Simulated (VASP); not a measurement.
# CdO (R-3m) in VASP: relaxation of the atoms with LDA

Aim: the relaxation of the atoms of CdO with LDA.

All numbers are computed with VASP 6.6.1; they aren't measurements. Logs are shortened: lines on timing, memory, paths and dates and some standing lists are left out, and cuts for length are marked.

### 1 The cell of the first run

The structure is trigonal, space group R-3m (No. 166). The conventional cell has a = 3.228 Å, b = 3.228 Å, c = 8.100 Å, α = 90.00°, β = 90.00°, γ = 120.00°. Cd (site symmetry -3m) has 6 O at 2.30 Å within 3.0 Å. Within 3.0 Å of O (site symmetry -3m) lie 6 Cd at 2.30 Å.

### 2 Relaxation of the atoms, LDA (strained cell)

Input file INCAR:

```
SYSTEM = CdO
ALGO     = Normal         ! electronic algorithm
EDIFF    = 1E-7           ! SCF threshold, eV
EDIFFG   = -0.002         ! ionic threshold
ENCUT    = 520            ! plane-wave cutoff, eV
GGA_COMPAT= .False.      
IBRION   = 2              ! ionic algorithm
ISIF     = 2              ! what is computed and relaxed
ISMEAR   = 0              ! smearing method
LASPH    = .True.         ! aspherical terms in the spheres
LCHARG   = .False.        ! write CHGCAR
LREAL    = .False.        ! projectors in reciprocal space
LWAVE    = .False.        ! write WAVECAR
NELM     = 120            ! most SCF steps
NELMIN   = 4            
NSW      = 60             ! ionic steps
PREC     = Accurate       ! precision mode
SIGMA    = 0.1            ! smearing width, eV
```

Input file KPOINTS:

```
k-points
0
Gamma
  15 15 15
  0 0 0
```

Input file POSCAR:

```
CdO
1.0
    0.0370796120      2.3197932281      2.3197932281
    2.3197932281      0.0370796120      2.3197932281
    2.3197932281      2.3197932281      0.0370796120
Cd O
1 1
Direct
    0.0000000000      0.0000000000      0.0000000000
    0.5000000000      0.5000000000      0.5000000000
```

Potentials or basis: VASP PAW LDA potentials, release 64 (Cd, O).

The run is started by

```console
$ cat potpaw_LDA.64/Cd/POTCAR potpaw_LDA.64/O/POTCAR > POTCAR
$ mpirun -np 1 vasp_std > vasp.out
```

OUTCAR:

```text
SYSTEM = CdO
   EDIFF = 1E-7
   EDIFFG = -0.002
   ENCUT = 520
   IBRION = 2
   ISIF = 2
   ISMEAR = 0
   LASPH = .True.
   LREAL = .False.
   NELM = 120
   NELMIN = 4
   NSW = 60
   PREC = Accurate

 ion  position               nearest neighbor table
   1  0.000  0.000  0.000-   2 2.30   2 2.30   2 2.30   2 2.30   2 2.30   2 2.30
   2  0.500  0.500  0.500-   1 2.30   1 2.30   1 2.30   1 2.30   1 2.30   1 2.30

  LATTYP: Found a trigonal (rhomboedric) cell.
 ALAT       =     3.2808925828
 COS(alpha) =     0.5159181103

  Lattice vectors:

 A1 = (   0.0370796120,   2.3197932281,   2.3197932281)
 A2 = (   2.3197932281,   0.0370796120,   2.3197932281)
 A3 = (   2.3197932281,   2.3197932281,   0.0370796120)

Analysis of symmetry for initial positions (statically):
=====================================================================
 Subroutine PRICEL returns:
 Original cell was already a primitive cell.

 Routine SETGRP: Setting up the symmetry group for a
 trigonal (rhombohedral) supercell.

 Subroutine GETGRP returns: Found 12 space group operations
 (whereof 12 operations were pure point group operations)
 out of a pool of 12 trial point group operations.

The static configuration has the point symmetry D_3d.

Analysis of symmetry for dynamics (positions and initial velocities):
=====================================================================
 Subroutine PRICEL returns:
 Original cell was already a primitive cell.

 Routine SETGRP: Setting up the symmetry group for a
 trigonal (rhombohedral) supercell.

 Subroutine GETGRP returns: Found 12 space group operations
 (whereof 12 operations were pure point group operations)
 out of a pool of 12 trial point group operations.

The dynamic configuration has the point symmetry D_3d.

 Subroutine INISYM returns: Found 12 space group operations
 (whereof 12 operations are pure point group operations),
 and found     1 'primitive' translations

----------------------------------------------------------------------------------------

                                     Primitive cell

  volume of cell :      24.3691

  direct lattice vectors                    reciprocal lattice vectors
     0.037079612  2.319793228  2.319793228    -0.220774221  0.217300881  0.217300881
     2.319793228  0.037079612  2.319793228     0.217300881 -0.220774221  0.217300881
     2.319793228  2.319793228  0.037079612     0.217300881  0.217300881 -0.220774221

  length of vectors
     3.280892583  3.280892583  3.280892583     0.378392128  0.378392128  0.378392128

  position of ions in fractional coordinates (direct lattice)
     0.000000000  0.000000000  0.000000000
[... 93 lines left out ...]
   ISMEAR =     0;   SIGMA  =   0.10  broadening in eV -4-tet -1-fermi 0-gaus
   EFERMI_NEDOS =   21; number of points for ismear=-14 and -15
   IALGO  =     38    algorithm
   IMIX   =      4    mixing-type and parameters
     AMIX     =   0.40;   BMIX     =  1.00
     AMIX_MAG =   1.60;   BMIX_MAG =  1.00
  volume/ion in A,a.u.               =      12.18        82.23
  Fermi-wavevector in a.u.,A,eV,Ry     =   1.479855  2.796521 29.796375  2.189972
  Thomas-Fermi vector in A             =   2.593961
   LORBIT       =      0    0 simple, 1 ext, 2 COOP (PROOUT), +10 PAW based schemes
   GGA     = CA    functional components
   LHFCALC =     F    Hartree Fock is set to
   AEXX    =    0.0000 exact exchange contribution
   IVDW    =     0    specifies the selected vdW correction
   LEPSILON=     F    determine dielectric tensor
   LRPA    =     F    only Hartree local field effects (RPA)
 conjugate gradient relaxation of ions
 non-spin polarized calculation
 Gauss-broadening in eV      SIGMA  =   0.10
  energy-cutoff  :      520.00
  volume of cell :       24.37
 maximum number of plane-waves:       669
   NGX = 13   NGY = 13   NGZ = 13

 number of electron      18.0000007 magnetization

 Free energy of the ion-electron system (eV)
  ---------------------------------------------------
  ext. energy  EPLUGINS =         0.00000000
  ---------------------------------------------------
  free energy    TOTEN  =        -9.32151394 eV

  energy without entropy =       -9.32118395  energy(sigma->0) =       -9.32134895

 E-fermi :   2.5312     XC(G=0): -12.5486

 val. band max:        2.4182985743   @ k =   0.4667   0.4667   0.4667
 cond. band min:       2.5711165917   @ k =   0.0667   0.0667   0.0667
 fundamental gap:      0.1528180174
 Fermi energy:         2.5311859857

 k-point     1 :       0.0000    0.0000    0.0000
  band No.  band energies     occupation
      1     -15.2038      2.00000
      2      -4.4407      2.00000
      3      -4.3922      2.00000
      4      -4.3922      2.00000
      5      -4.0537      2.00000
      6      -4.0537      2.00000
      7       0.6941      2.00000
      8       0.8506      2.00000
      9       0.8506      2.00000
     10       2.0406      2.00000
     11      17.2765      0.00000
     12      19.3517      0.00000
     13      19.9291      0.00000
[... 354 lines left out ...]
  band No.  band energies     occupation
      1     -14.9059      2.00000
      2      -4.7107      2.00000
      3      -4.5565      2.00000
      4      -4.3430      2.00000
      5      -4.2619      2.00000
      6      -3.9843      2.00000
      7      -0.4910      2.00000
      8       0.7356      2.00000
      9       0.9811      2.00000
     10       4.7846      0.00000
     11      15.0331      0.00000
     12      15.8999      0.00000
     13      16.9912      0.00000

 [... further k-points ...]

------------------------ aborting loop because EDIFF is reached ----------------------------------------

  FORCE on cell =-STRESS in cart. coord.  units (eV):
  Direction    XX          YY          ZZ          XY          YZ          ZX
  --------------------------------------------------------------------------------------
  -------------------------------------------------------------------------------------
  Total        0.9044316      0.9044316      0.9044316     -0.1163733     -0.1163733     -0.1163733
  in kB       59.4630353     59.4630353     59.4630353     -7.6511159     -7.6511159     -7.6511159
  external PRESSURE =      59.4630353 kB  Pullay stress =       0.0000000 kB

 VOLUME and BASIS-vectors are now :
 -----------------------------------------------------------------------------
  energy-cutoff  :      520.00
  volume of cell :       24.37
      direct lattice vectors                 reciprocal lattice vectors
     0.037079612  2.319793228  2.319793228    -0.220774221  0.217300881  0.217300881
     2.319793228  0.037079612  2.319793228     0.217300881 -0.220774221  0.217300881
     2.319793228  2.319793228  0.037079612     0.217300881  0.217300881 -0.220774221

 POSITION                                       TOTAL-FORCE (eV/Angst)
 -----------------------------------------------------------------------------------
      0.00000      0.00000      0.00000         0.000000      0.000000     -0.000000
      2.33833      2.33833      2.33833        -0.000000     -0.000000      0.000000
 -----------------------------------------------------------------------------------
    total drift:                                0.000000     -0.000000     -0.000000

  FREE ENERGIE OF THE ION-ELECTRON SYSTEM (eV)
  ---------------------------------------------------
  free  energy   TOTEN  =        -9.3215139432 eV

  energy  without entropy=       -9.3211839484  energy(sigma->0) =       -9.32134895

 reached required accuracy - stopping structural energy minimisation
```

OSZICAR:

```text
N       E                     dE             d eps       ncg     rms          rms(c)
DAV:   1     0.117595793697E+03    0.11760E+03   -0.10852E+04  9584   0.144E+03
DAV:   2    -0.700964673372E+01   -0.12461E+03   -0.11583E+03 10104   0.338E+02
DAV:   3    -0.109935624253E+02   -0.39839E+01   -0.39739E+01  9724   0.675E+01
DAV:   4    -0.110054319046E+02   -0.11869E-01   -0.11869E-01  9729   0.371E+00
DAV:   5    -0.110054641327E+02   -0.32228E-04   -0.32228E-04  9589   0.183E-01    0.115E+01
DAV:   6    -0.938750505345E+01    0.16180E+01   -0.52258E+00 12141   0.450E+01    0.104E+01
DAV:   7    -0.935196103337E+01    0.35544E-01   -0.68082E-01  8944   0.981E+00    0.554E+00
DAV:   8    -0.932631035744E+01    0.25651E-01   -0.11835E-01  9234   0.349E+00    0.718E-01
DAV:   9    -0.932148621627E+01    0.48241E-02   -0.11572E-02 12171   0.142E+00    0.114E-01
DAV:  10    -0.932151634997E+01   -0.30134E-04   -0.78504E-04  9059   0.321E-01    0.417E-02
DAV:  11    -0.932151514441E+01    0.12056E-05   -0.45220E-05  9519   0.901E-02    0.187E-02
DAV:  12    -0.932151393179E+01    0.12126E-05   -0.45622E-06  9344   0.278E-02    0.337E-03
DAV:  13    -0.932151394319E+01   -0.11393E-07   -0.26784E-07  9144   0.558E-03
   1 F= -.93215139E+01 E0= -.93213489E+01  d E =-.932151E+01
```

It took 1.7 min on 1 thread of Intel Xeon 8259CL, shared host; peak memory 0.22 GiB.

What came out:

```yaml
Free_energy: -9.3215 eV
Pressure_after_relaxing: 5.9 GPa
Band_gap_on_the_k_mesh: zero (bands 9 and 10 overlap by 0.38 eV)
```

Stress tensor (GPa, compression positive):
```
 5.95 -0.77 -0.77
-0.77  5.95 -0.77
-0.77 -0.77  5.95
```

Final structure:
```xyz
2
Lattice="0.0371 2.3198 2.3198 2.3198 0.0371 2.3198 2.3198 2.3198 0.0371" Properties=species:S:1:pos:R:3 pbc="T T T"
Cd    0.0000    0.0000    0.0000
O     2.3383    2.3383    2.3383
```

Levels at points of the mesh, in eV from the Fermi level:
| k point | band 7 | band 8 | band 9 | band 10 | band 11 | band 12 |
| --- | --- | --- | --- | --- | --- | --- |
| (0.00, 0.00, 0.00) | -1.84 | -1.68 | -1.68 | -0.49 | 14.75 | 16.82 |

Caveat: the cell differs from its parent crystal (strained cell); semilocal functionals underestimate gaps, and a narrow one can read as zero.

The gap in the log of VASP goes by the Fermi energy; the results here count the filled bands.